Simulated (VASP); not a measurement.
# Al (Pm-3m) in VASP: notebook, part 2 of 2

VASP 6.6.1.

## (4) Single point, r2SCAN (functional r2scan, volume scaled by 0.96)

Contents of POSCAR:

```
Al
1.0
    2.6847885020      0.0000000000      0.0000000000
    0.0000000000      2.6847885020      0.0000000000
    0.0000000000      0.0000000000      2.6847885020
Al
1
Direct
    0.0000000000      0.0000000000      0.0000000000
```

Contents of INCAR.step1:

```
SYSTEM = Al
  ALGO = Normal
  EDIFF = 1E-5
  ENCUT = 550
  GGA = PE
  GGA_COMPAT = .FALSE.
  ISMEAR = -1
  LASPH = .TRUE.
  LCHARG = .FALSE.
  LREAL = .FALSE.
  LWAVE = .TRUE.
  NBANDS = 8
  NELM = 120
  PREC = Accurate
  SIGMA = 0.05
```

Contents of INCAR.step2:

```
SYSTEM = Al
  ALGO = Normal
  EDIFF = 1E-6
  ENCUT = 550
  GGA_COMPAT = .FALSE.
  ISIF = 2
  ISMEAR = -1
  ISTART = 1
  LASPH = .TRUE.
  LCHARG = .FALSE.
  LMIXTAU = .TRUE.
  LREAL = .FALSE.
  LWAVE = .FALSE.
  METAGGA = R2SCAN
  NBANDS = 8
  NELM = 120
  PREC = Accurate
  SIGMA = 0.05
```

Contents of KPOINTS:

```
k-points
0
G
  15 15 15
  0 0 0
```

Launch:

```console
cat potpaw_PBE.64/Al/POTCAR > POTCAR
cp INCAR.step1 INCAR
mpirun -np 1 vasp_std > vasp.out
cp INCAR.step2 INCAR
mpirun -np 1 vasp_std > vasp.out
```

It took 63 s on 1 thread of Intel Xeon 8259CL, shared host; peak memory 0.14 GiB.

It converged, with:

```yaml
Free_energy: -6.2827 eV
Pressure: 1.5 GPa
```

Levels at points of the mesh, in eV from the Fermi level:
```csv
k point,band 1,band 2,band 3,band 4,band 5
"(0.00, 0.00, 0.00)",-10.35,8.54,8.54,10.13,10.13
```

Caveat: the PAW data sets were made with another functional, which shifts forces and pressure a little.

## (5) Single point, r2SCAN

Contents of POSCAR:

```
Al
1.0
    2.7215709975      0.0000000000      0.0000000000
    0.0000000000      2.7215709975      0.0000000000
    0.0000000000      0.0000000000      2.7215709975
Al
1
Direct
    0.0000000000      0.0000000000      0.0000000000
```

Contents of INCAR.step1:

```
SYSTEM = Al
ALGO = Normal
EDIFF = 1E-5
ENCUT = 550
GGA = PE
GGA_COMPAT = .FALSE.
ISMEAR = -1
LASPH = .TRUE.
LCHARG = .FALSE.
LREAL = .FALSE.
LWAVE = .TRUE.
NBANDS = 8
NELM = 120
PREC = Accurate
SIGMA = 0.05
```

Contents of INCAR.step2:

```
SYSTEM = Al
ALGO = Normal
EDIFF = 1E-6
ENCUT = 550
GGA_COMPAT = .FALSE.
ISIF = 2
ISMEAR = -1
ISTART = 1
LASPH = .TRUE.
LCHARG = .FALSE.
LMIXTAU = .TRUE.
LREAL = .FALSE.
LWAVE = .FALSE.
METAGGA = R2SCAN
NBANDS = 8
NELM = 120
PREC = Accurate
SIGMA = 0.05
```

KPOINTS is that of step 4.

Potentials or basis: VASP PAW PBE potentials, release 64 (Al).

Launch:

```console
cat potpaw_PBE.64/Al/POTCAR > POTCAR
cp INCAR.step1 INCAR
mpirun -np 1 vasp_std > vasp.out
cp INCAR.step2 INCAR
mpirun -np 1 vasp_std > vasp.out
```

OUTCAR:

```text
SYSTEM = Al
   EDIFF = 1E-6
   ENCUT = 550
   ISIF = 2
   ISMEAR = -1
   ISTART = 1
   LASPH = .TRUE.
   LREAL = .FALSE.
   METAGGA = R2SCAN
   NELM = 120
   PREC = Accurate

 ion  position               nearest neighbor table
   1  0.000  0.000  0.000-

  LATTYP: Found a simple cubic cell.
 ALAT       =     2.7215709975

  Lattice vectors:

 A1 = (   2.7215709975,   0.0000000000,   0.0000000000)
 A2 = (   0.0000000000,   2.7215709975,   0.0000000000)
 A3 = (   0.0000000000,   0.0000000000,   2.7215709975)

Analysis of symmetry for initial positions (statically):
[... 434 lines left out ...]
      2       5.3982      1.96753
      3      10.7633      0.00000
      4      17.0986      0.00000
      5      18.0582      0.00000
      6      20.5322      0.00000
      7      24.1304      0.00000
      8      25.6937      0.00000

 [... further k-points ...]
[... 5 lines left out ...]
  --------------------------------------------------------------------------------------
  -------------------------------------------------------------------------------------
  Total       -0.1305826     -0.1305826     -0.1305826      0.0000000      0.0000000      0.0000000
  in kB      -10.3785568    -10.3785568    -10.3785568      0.0000000      0.0000000      0.0000000
  external PRESSURE =     -10.3785568 kB  Pullay stress =       0.0000000 kB

 VOLUME and BASIS-vectors are now :
 -----------------------------------------------------------------------------
  energy-cutoff  :      550.00
  volume of cell :       20.16
      direct lattice vectors                 reciprocal lattice vectors
     2.721570998  0.000000000  0.000000000     0.367434839  0.000000000  0.000000000
     0.000000000  2.721570998  0.000000000     0.000000000  0.367434839  0.000000000
     0.000000000  0.000000000  2.721570998     0.000000000  0.000000000  0.367434839

 POSITION                                       TOTAL-FORCE (eV/Angst)
 -----------------------------------------------------------------------------------
      0.00000      0.00000      0.00000         0.000000      0.000000      0.000000
 -----------------------------------------------------------------------------------
    total drift:                                0.000000     -0.000000     -0.000000

  FREE ENERGIE OF THE ION-ELECTRON SYSTEM (eV)
  ---------------------------------------------------
  free  energy   TOTEN  =        -6.2834786208 eV

  energy  without entropy=       -6.2809693956  energy(sigma->0) =       -6.28222401
```

OUTCAR.step1:

```text
SYSTEM = Al
   EDIFF = 1E-5
   ENCUT = 550
   GGA = PE
   ISMEAR = -1
   LASPH = .TRUE.
   LREAL = .FALSE.
[... 480 lines left out ...]
 -----------------------------------------------------------------------------------
      0.00000      0.00000      0.00000         0.000000      0.000000      0.000000
 -----------------------------------------------------------------------------------
    total drift:                               -0.000000      0.000000      0.000000

  FREE ENERGIE OF THE ION-ELECTRON SYSTEM (eV)
  ---------------------------------------------------
  free  energy   TOTEN  =        -3.3793234259 eV

  energy  without entropy=       -3.3765712215  energy(sigma->0) =       -3.37794732
```

OSZICAR.step1:

```text
N       E                     dE             d eps       ncg     rms          rms(c)
DAV:   1    -0.202268674316E+01   -0.20227E+01   -0.82782E+02  1928   0.211E+02
DAV:   2    -0.337721253534E+01   -0.13545E+01   -0.12671E+01  2552   0.176E+01
DAV:   3    -0.338601209883E+01   -0.87996E-02   -0.87980E-02  2344   0.161E+00
DAV:   4    -0.338604592861E+01   -0.33830E-04   -0.33830E-04  2792   0.928E-02
DAV:   5    -0.338604611736E+01   -0.18876E-06   -0.18861E-06  2496   0.501E-03    0.100E+00
DAV:   6    -0.338204314881E+01    0.40030E-02   -0.20857E-03  2312   0.177E-01    0.588E-01
DAV:   7    -0.337931269643E+01    0.27305E-02   -0.53631E-03  2360   0.277E-01    0.955E-02
DAV:   8    -0.337932372450E+01   -0.11028E-04   -0.41669E-05  2816   0.414E-02    0.799E-03
DAV:   9    -0.337932342592E+01    0.29857E-06   -0.61799E-07  1728   0.330E-03
   1 F= -.33793234E+01 E0= -.33779473E+01  d E =-.275220E-02
```

Run time: 65 s. Hardware: 1 thread of Intel Xeon 8259CL, shared host; peak memory 0.15 GiB.

Results:

* Free energy: -6.2835 eV
* Pressure: -1.0 GPa

Caveat: the PAW data sets were made with another functional, which shifts forces and pressure a little.

## (6) The runs side by side

```csv
level,cell,cutoff (eV),gap on the mesh (eV),pressure (GPa)
PBEsol,"a = 2.722 Å, 1 atom",500,none,-1.3
PBE,"a = 2.722 Å, 1 atom",500,none,0.0
r2SCAN,"a = 2.685 Å, 1 atom",550,none,1.5
r2SCAN,"a = 2.722 Å, 1 atom",550,none,-1.0
```

Alike in all rows: task single point; potentials or basis VASP PAW PBE potentials, release 64 (Al); no spin polarisation; k mesh 15 × 15 × 15; smearing fermi-dirac 0.05 eV.

Every run on the cell as given and a fine mesh finds a metal. The pressure there spans -1.3 GPa (PBEsol) to 0.0 GPa (PBE); a positive pressure means that this level wants a larger cell, a negative one a smaller.

Caveats: the PAW data sets were made with another functional, which shifts forces and pressure a little (some runs).

Absolute energies hang on the potentials; compare differences alone.
